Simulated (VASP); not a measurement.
# Sb (Im-3m) in VASP: single point with r2SCAN0

Aim: the single point of Sb with r2SCAN0.

Program: VASP 6.6.1. These are calculated values, not measurements. Logs are shortened: lines on timing, memory, paths and dates and some standing lists are left out, and cuts for length are marked.

## (1) The cell of the first run

Symmetry: Im-3m, No. 229, cubic system. The conventional cell has a = 3.778 Å, b = 3.778 Å, c = 3.778 Å, α = 90.00°, β = 90.00°, γ = 90.00°. Sb (site symmetry m-3m) has 14 Sb at 3.27 to 3.78 Å within 4.3 Å.

This isn't the form of Sb at room conditions, which is rhombohedral.

## (2) Single point, r2SCAN0

File POSCAR:

```
Sb
1.0
   -1.8889657913      1.8889657913      1.8889657913
    1.8889657913     -1.8889657913      1.8889657913
    1.8889657913      1.8889657913     -1.8889657913
Sb
1
Direct
    0.0000000000      0.0000000000      0.0000000000
```

File INCAR.step1:

```
SYSTEM = Sb
  PREC = Accurate
  ENCUT = 440
  EDIFF = 1E-5
  ISMEAR = -1
  SIGMA = 0.1
  LREAL = .FALSE.
  LASPH = .TRUE.
  NELM = 120
  ALGO = Normal
  ISIF = 2
  LWAVE = .TRUE.
  LCHARG = .FALSE.
  GGA = PE
  NBANDS = 8
  GGA_COMPAT = .FALSE.
```

File INCAR.step2:

```
SYSTEM = Sb
  PREC = Accurate
  ENCUT = 440
  EDIFF = 1E-6
  ISMEAR = -1
  SIGMA = 0.1
  LREAL = .FALSE.
  LASPH = .TRUE.
  NELM = 120
  ALGO = Normal
  ISIF = 2
  LWAVE = .FALSE.
  LCHARG = .FALSE.
  METAGGA = R2SCAN
  LHFCALC = .TRUE.
  AEXX = 0.25
  LMIXTAU = .TRUE.
  PRECFOCK = Normal
  ISTART = 1
  NBANDS = 8
  GGA_COMPAT = .FALSE.
```

File KPOINTS:

```
regular mesh
0
G
  6 6 6
  0 0 0
```

Potentials or basis: VASP PAW PBE potentials, release 64 (Sb).

Started as:

```sh
> cat potpaw_PBE.64/Sb/POTCAR > POTCAR
> cp INCAR.step1 INCAR
> mpirun -np 1 vasp_std > vasp.out
> cp INCAR.step2 INCAR
> mpirun -np 1 vasp_std > vasp.out
```

OUTCAR:

```text
SYSTEM = Sb
   PREC = Accurate
   ENCUT = 440
   EDIFF = 1E-6
   ISMEAR = -1
   LREAL = .FALSE.
   LASPH = .TRUE.
   NELM = 120
   ISIF = 2
   METAGGA = R2SCAN
   LHFCALC = .TRUE.
   AEXX = 0.25
   PRECFOCK = Normal
   ISTART = 1

 ion  position               nearest neighbor table
   1  0.000  0.000  0.000-

  LATTYP: Found a body centered cubic cell.
 ALAT       =     3.7779315826

  Lattice vectors:

 A1 = (  -1.8889657913,   1.8889657913,   1.8889657913)
 A2 = (   1.8889657913,  -1.8889657913,   1.8889657913)
 A3 = (   1.8889657913,   1.8889657913,  -1.8889657913)

Analysis of symmetry for initial positions (statically):
=====================================================================
 Subroutine PRICEL returns:
 Original cell was already a primitive cell.

 Routine SETGRP: Setting up the symmetry group for a
 body centered cubic supercell.

 Subroutine GETGRP returns: Found 48 space group operations
 (whereof 48 operations were pure point group operations)
 out of a pool of 48 trial point group operations.

The static configuration has the point symmetry O_h .

Analysis of symmetry for dynamics (positions and initial velocities):
=====================================================================
 Subroutine PRICEL returns:
 Original cell was already a primitive cell.

 Routine SETGRP: Setting up the symmetry group for a
 body centered cubic supercell.

 Subroutine GETGRP returns: Found 48 space group operations
 (whereof 48 operations were pure point group operations)
 out of a pool of 48 trial point group operations.

The dynamic configuration has the point symmetry O_h .

 Subroutine INISYM returns: Found 48 space group operations
 (whereof 48 operations are pure point group operations),
 and found     1 'primitive' translations

----------------------------------------------------------------------------------------

                                     Primitive cell

  volume of cell :      26.9608

  direct lattice vectors                    reciprocal lattice vectors
    -1.888965791  1.888965791  1.888965791     0.000000000  0.264695106  0.264695106
     1.888965791 -1.888965791  1.888965791     0.264695106  0.000000000  0.264695106
     1.888965791  1.888965791 -1.888965791     0.264695106  0.264695106  0.000000000

  length of vectors
     3.271784724  3.271784724  3.271784724     0.374335409  0.374335409  0.374335409

  position of ions in fractional coordinates (direct lattice)
     0.000000000  0.000000000  0.000000000

  ion indices of the primitive-cell ions
   primitive index   ion index
                 1           1

----------------------------------------------------------------------------------------

 KPOINTS: regular mesh

Automatic generation of k-mesh.
 Grid dimensions read from file:
 generate k-points for:    6    6    6

 Generating k-lattice:

  Cartesian coordinates                     Fractional coordinates (reciprocal lattice)
     0.000000000  0.044115851  0.044115851     0.166666667  0.000000000  0.000000000
     0.044115851  0.000000000  0.044115851     0.000000000  0.166666667  0.000000000
     0.044115851  0.044115851  0.000000000     0.000000000  0.000000000  0.166666667

  Length of vectors
     0.062389235  0.062389235  0.062389235

  Shift w.r.t. Gamma in fractional coordinates (k-lattice)
     0.000000000  0.000000000  0.000000000

 Subroutine IBZKPT returns following result:
 ===========================================

 Found     16 irreducible k-points:

 Following reciprocal coordinates:
            Coordinates               Weight
  0.000000  0.000000  0.000000      1.000000
  0.166667  0.000000  0.000000     12.000000
  0.333333  0.000000  0.000000     12.000000
  0.500000  0.000000  0.000000      6.000000
  0.166667  0.166667  0.000000     24.000000
  0.333333  0.166667  0.000000     48.000000
[... 8 lines left out ...]
  0.500000  0.500000  0.333333     12.000000
  0.500000  0.500000  0.500000      1.000000
   k-points           NKPTS =     16   k-points in BZ     NKDIM =    216   number of bands    NBANDS=      8
   number of dos      NEDOS =    301   number of ions     NIONS =      1
   total plane-waves  NPLWV =  13824
   dimension x,y,z NGX =    24 NGY =   24 NGZ =   24
   dimension x,y,z NGXF=    48 NGYF=   48 NGZF=   48
   ions per type =               1
   NGX,Y,Z   is equivalent  to a cutoff of  12.19, 12.19, 12.19 a.u.
   NGXF,Y,Z  is equivalent  to a cutoff of  24.39, 24.39, 24.39 a.u.
 SYSTEM =  Sb
   PREC   = accura    normal or accurate (medium, high low for compatibility)
   ISTART =      1    job   : 0-new  1-cont  2-samecut
   ICHARG =      0    charge: 1-file 2-atom 10-const
   ISPIN  =      1    spin polarized calculation?
   LNONCOLLINEAR =      F non collinear calculations
   LSORBIT =      F    spin-orbit coupling
   LASPH  =      T    aspherical Exc in radial PAW
   ENCUT  =  440.0 eV  32.34 Ry    5.69 a.u.   5.60  5.60  5.60*2*pi/ulx,y,z
   NELM   =    120;   NELMIN=  2; NELMDL=  0     # of ELM steps
   EDIFF  = 0.1E-05   stopping-criterion for ELM
   LREAL  =      F    real-space projection
   EDIFFG = 0.1E-04   stopping-criterion for IOM
   NSW    =      0    number of steps for IOM
   IBRION =     -1    ionic relax: 0-MD 1-quasi-New 2-CG
   NFREE  =      0    steps in history (QN), initial steepest desc. (CG)
   ISIF   =      2    stress and relaxation
   ISYM   =      3    0-nonsym 1-usesym 2-fastsym
   POTIM  = 0.5000    time-step for ionic-motion
   TEBEG  =    0.0;   TEEND  =   0.0 temperature during run
   PSTRESS=    0.0 pullay stress
   NELECT =       5.0000    total number of electrons
   NUPDOWN=      -1.0000    fix difference up-down
   EMIN   =  10.00;   EMAX   =-10.00  energy-range for DOS
   EFERMI =   0.00;   METHOD = LEGACY
   ISMEAR =    -1;   SIGMA  =   0.10  broadening in eV -4-tet -1-fermi 0-gaus
   EFERMI_NEDOS =   21; number of points for ismear=-14 and -15
   IALGO  =     38    algorithm
   IMIX   =      1    mixing-type and parameters
     AMIX     =   0.40;   BMIX     =  1.00
     AMIX_MAG =   1.60;   BMIX_MAG =  1.00
  volume/ion in A,a.u.               =      26.96       181.94
  Fermi-wavevector in a.u.,A,eV,Ry     =   0.933585  1.764221 11.858590  0.871582
  Thomas-Fermi vector in A             =   2.060302
   LORBIT       =      0    0 simple, 1 ext, 2 COOP (PROOUT), +10 PAW based schemes
   METAGGA = R2SCAN    functional components
   LHFCALC =     T    Hartree Fock is set to
   PRECFOCK=normal    Normal, Fast or Accurate (Low or Medium for compatibility)
   ENCUT4O =  -1.0   cutoff for four orbital integrals eV
   NKREDX  =     1    reduce k-point grid by
   NKREDY  =     1    reduce k-point grid by
   NKREDZ  =     1    reduce k-point grid by
   AEXX    =    0.2500 exact exchange contribution
   HFSCREEN=    0.0000 screening length (either q_TF or 0.3 A-1)
   HFSCREENC=   0.0000 screening length for correlation (either q_TF or 0.3 A-1)
   ENCUTFOCK=  -1.0 apply spherical cutoff to Coloumb kernel
   IVDW    =     0    specifies the selected vdW correction
   LEPSILON=     F    determine dielectric tensor
   LRPA    =     F    only Hartree local field effects (RPA)
 non-spin polarized calculation
  energy-cutoff  :      440.00
  volume of cell :       26.96
 maximum number of plane-waves:       586
 NGX is ok and might be reduce to    24

 number of electron       5.0000000 magnetization

 Free energy of the ion-electron system (eV)
  ---------------------------------------------------
  ext. energy  EPLUGINS =         0.00000000
  ---------------------------------------------------
  free energy    TOTEN  =       -21.40108306 eV

  energy without entropy =      -21.38730796  energy(sigma->0) =      -21.39419551

 E-fermi :   7.6889     XC(G=0):  -8.4569

 val. band max:        7.4237519554   @ k =   0.3333   0.1667   0.0000
 cond. band min:       8.0311331736   @ k =   0.5000   0.5000   0.3333
 fundamental gap:      0.6073812182
 Fermi energy:         7.6889070927

 k-point     1 :       0.0000    0.0000    0.0000
  band No.  band energies     occupation
      1      -6.9432      2.00000
      2      15.0075      0.00000
      3      15.0075      0.00000
      4      15.0075      0.00000
      5      20.1493      0.00000
      6      20.1493      0.00000
      7      20.1493      0.00000
      8      21.9960      0.00000

 k-point     2 :       0.1667    0.0000    0.0000
  band No.  band energies     occupation
      1      -6.2816      2.00000
      2      11.0433      0.00000
      3      13.2968      0.00000
      4      14.5100      0.00000
      5      18.2530      0.00000
      6      18.3266      0.00000
      7      21.0293      0.00000
      8      21.6678      0.00000

 k-point     3 :       0.3333    0.0000    0.0000
  band No.  band energies     occupation
      1      -4.3445      2.00000
      2       4.7934      2.00000
      3      11.2442      0.00000
      4      13.5402      0.00000
      5      16.5208      0.00000
      6      16.8050      0.00000
      7      22.1222      0.00000
      8      23.0814      0.00000

 k-point     4 :       0.5000    0.0000    0.0000
  band No.  band energies     occupation
      1      -2.2198      2.00000
      2       1.2459      2.00000
      3      10.4627      0.00000
      4      13.0924      0.00000
      5      15.9532      0.00000
      6      16.2810      0.00000
      7      24.1732      0.00000
      8      25.0263      0.00000

 k-point     5 :       0.1667    0.1667    0.0000
  band No.  band energies     occupation
      1      -4.9763      2.00000
      2       7.1296      1.99258
      3      10.1135      0.00000
      4      12.9203      0.00000
      5      17.8997      0.00000
      6      18.8953      0.00000
      7      21.4014      0.00000
      8      22.5229      0.00000
[... 89 lines left out ...]
 k-point    14 :      -0.3333    0.3333    0.3333
  band No.  band energies     occupation
      1      -1.8274      2.00000
      2       6.5666      1.99997
      3       6.9771      1.99838
      4       6.9771      1.99838
      5      13.3115      0.00000
      6      18.0205      0.00000
      7      23.6296      0.00000
      8      24.0443      0.00000

 k-point    15 :       0.5000    0.5000    0.3333
  band No.  band energies     occupation
      1       0.1095      2.00000
      2       3.8340      2.00000
      3       6.2119      2.00000
      4       8.0311      0.06321
      5      13.7310      0.00000
      6      14.8265      0.00000
      7      23.3493      0.00000
      8      24.5255      0.00000

 k-point    16 :       0.5000    0.5000    0.5000
  band No.  band energies     occupation
      1       1.8364      2.00000
      2       5.4503      2.00000
      3       5.4503      2.00000
      4       5.4503      2.00000
      5      12.1785      0.00000
      6      12.1785      0.00000
      7      27.4769      0.00000
      8      27.4769      0.00000

------------------------ aborting loop because EDIFF is reached ----------------------------------------

  FORCE on cell =-STRESS in cart. coord.  units (eV):
  Direction    XX          YY          ZZ          XY          YZ          ZX
  --------------------------------------------------------------------------------------
  -------------------------------------------------------------------------------------
  Total       -0.3754855     -0.3754855     -0.3754855      0.0000000     -0.0000000      0.0000000
  in kB      -22.3136951    -22.3136951    -22.3136951      0.0000000     -0.0000000      0.0000000
  external PRESSURE =     -22.3136951 kB  Pullay stress =       0.0000000 kB

 VOLUME and BASIS-vectors are now :
 -----------------------------------------------------------------------------
  energy-cutoff  :      440.00
  volume of cell :       26.96
      direct lattice vectors                 reciprocal lattice vectors
    -1.888965791  1.888965791  1.888965791     0.000000000  0.264695106  0.264695106
     1.888965791 -1.888965791  1.888965791     0.264695106  0.000000000  0.264695106
     1.888965791  1.888965791 -1.888965791     0.264695106  0.264695106  0.000000000

 POSITION                                       TOTAL-FORCE (eV/Angst)
 -----------------------------------------------------------------------------------
      0.00000      0.00000      0.00000         0.000000      0.000000      0.000000
 -----------------------------------------------------------------------------------
    total drift:                                0.000000     -0.000000     -0.000000

  FREE ENERGIE OF THE ION-ELECTRON SYSTEM (eV)
  ---------------------------------------------------
  free  energy   TOTEN  =       -21.4010830644 eV

  energy  without entropy=      -21.3873079551  energy(sigma->0) =      -21.39419551
```

Run time: 5.9 min. Hardware: 1 thread of Intel Xeon (Emerald Rapids), shared host; peak memory 0.15 GiB.

What came out:

| Property | Result |
| --- | --- |
| Free energy | -21.4011 eV |
| Pressure | -2.2 GPa |
| Band gap on the k mesh | zero (an odd number of electrons rules out a gap without spin polarisation) |

Caveat: the k points lie up to 0.39 Å⁻¹ apart, too coarse for converged energies and pressures of a metal; the PAW data sets were made with another functional, which shifts forces and pressure a little; spin-orbit coupling is left out, which moves the levels of the heavy elements; an odd number of electrons without spin polarisation forces a metal; a magnetic or distorted state may lie lower.

The gap in the log of VASP goes by the Fermi energy; the results here count the filled bands.